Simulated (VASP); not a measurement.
Crystal: B2SbP.

```
CELL_PARAMETERS angstrom
1.73407 1.00117 5.68706
-1.73407 1.00117 5.68706
0.00000 -2.00233 5.68706
ATOMIC_POSITIONS crystal
P 0.00222 0.00222 0.00222
Sb 0.49912 0.49912 0.49912
B 0.63317 0.63317 0.63317
B 0.11550 0.11550 0.11550
```

Base run:

| Property | Result |
| --- | --- |
| Program | VASP 6.6.1 |
| Functional | LDA |
| Potentials or basis | VASP PAW LDA potentials, release 64 (P, Sb, B) |
| Cutoff | 500 eV |
| k mesh | 6 × 6 × 6 |
| Occupations | gaussian, width 0.01 eV |
| Spin | no spin polarisation |

Its results: band gap on the k mesh 0.45 eV (least direct gap 1.55 eV); pressure -3.7 GPa; largest force 0.120 eV/Å.

Task: The run is repeated on the same cell with these changes: functional from LDA to r2SCAN; potentials or basis from VASP PAW LDA potentials, release 64 (P, Sb, B) to VASP PAW PBE potentials, release 64 (P, Sb, B); cutoff from 500 eV to 550 eV. What comes out?

Result: Band gap on the k mesh 0.58 eV (least direct gap 1.71 eV); pressure 0.2 GPa; largest force 0.103 eV/Å.

Caveats: semilocal functionals underestimate gaps, and a narrow one can read as zero; spin-orbit coupling is left out, which moves the levels of the heavy elements; the cell stands under tension (at least some runs); the PAW data sets were made with another functional, which shifts forces and pressure a little (at least some runs).

A k mesh can miss the band edges.

Wall-clock times with 4 atoms in the input: LDA single point, 80 s on one MPI rank of Intel Xeon 8481C; r2SCAN single point, 5.6 min on one MPI rank of Intel Xeon (Emerald Rapids). Launch command: `mpirun -np 1 vasp_std > vasp.out`. Each time covers all that its run computed. The hosts were shared, so the times are rough.
